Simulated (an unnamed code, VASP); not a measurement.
# Two plane-wave programs on Li2O

Contents of INCAR:

```
PREC = Accurate ; ENCUT = 750
EDIFF = 1E-6 ; ISMEAR = 0
SIGMA = 0.05 ; LREAL = F
LASPH = T ; NELM = 120
ALGO = Normal ; ISIF = 2
LWAVE = F ; LCHARG = F
NBANDS = 13 ; GGA_COMPAT = F
```

KPOINTS

```
Automatic mesh
0
Gamma
  10 10 10
```

File POSCAR:

```
Li2O
1.0
    0.0000000000      2.2653921737      2.2653921737
    2.2653921737      0.0000000000      2.2653921737
    2.2653921737      2.2653921737      0.0000000000
Li O
2 1
Direct
    0.2708301417      0.2291698583      0.2291698583
    0.7708301417      0.7291698583      0.7291698583
   -0.0180712774      0.0180712774      0.0180712774
```

Input for the unnamed code:

```yaml
crystal:
  lattice:
    - [0.0, 2.2653921737, 2.2653921737]
    - [2.2653921737, 0.0, 2.2653921737]
    - [2.2653921737, 2.2653921737, 0.0]
  atoms:
    - { symbol: Li, position: [0.2708301417, 0.2291698583, 0.2291698583] }
    - { symbol: Li, position: [0.7708301417, 0.7291698583, 0.7291698583] }
    - { symbol: O, position: [-0.0180712774, 0.0180712774, 0.0180712774] }
basis:
  ecutwfc: 520.0
kpoints:
  mp_grid: { grid: [10, 10, 10] }
hamiltonian:
  xc: lda
  pseudopotentials: { kind: paw }
scf:
  occupations: { method: gaussian, width: 0.05 }
output:
  forces: true
  stress: true
  eigenvalues: true
```

Change from the starting cell: mode 4 frozen in at -0.094 Å, equal normal strain along x, y and z +0.0083.

Alike in both runs: task single point; functional LDA; k mesh 10 × 10 × 10; occupations gaussian, width 0.05 eV; no spin polarisation.

```csv
,VASP,unnamed code
version,VASP 6.6.1,unnamed code
potentials or method,"VASP PAW LDA potentials, release 64 (Li_sv, O), cutoff 750 eV","scalar-relativistic, plane waves, PAW"
valence electrons in the cell,12,12
```

The unnamed code gave:

| Property | Result |
| --- | --- |
| gap on the k mesh at the Fermi level (eV) | 4.82 |
| least direct gap on the mesh (eV) | 5.59 |
| pressure (GPa) | -0.3 |
| traceless stress, the component that is largest in VASP (GPa) | -1.06 |
| rms of the force components (eV/Å) | 0.406 |

Question: What did VASP give for the same quantities?

Answer: gap on the k mesh at the Fermi level (eV): 4.81; least direct gap on the mesh (eV): 5.60; pressure (GPa): -0.6; traceless stress, the component that is largest in VASP (GPa): -1.09; rms of the force components (eV/Å): 0.411.

LDA's correlation is that of Perdew and Zunger in VASP and of Perdew and Wang (1992) in the unnamed code. Atom by atom the forces differ by 0.005 eV/Å (rms over components).

Time and hardware:

|  | unnamed code | VASP |
| --- | --- | --- |
| wall time | 4.4 s | not given |
| run on | 1 thread | 1 core |
| processor | Arm Neoverse N1 | Intel Xeon 6975P-C |
| launch command | `dft run input.yaml --threads 1 --pin off --max-ram 2048MiB --backend cpu --events-out ev --progress --plain --runs-dir out` | `mpirun -np 1 vasp_std > vasp.out` |

Each time is that of a single run on a host shared with other jobs, which can slow it. A run may also have computed things that aren't shown. The unnamed code was a development build.
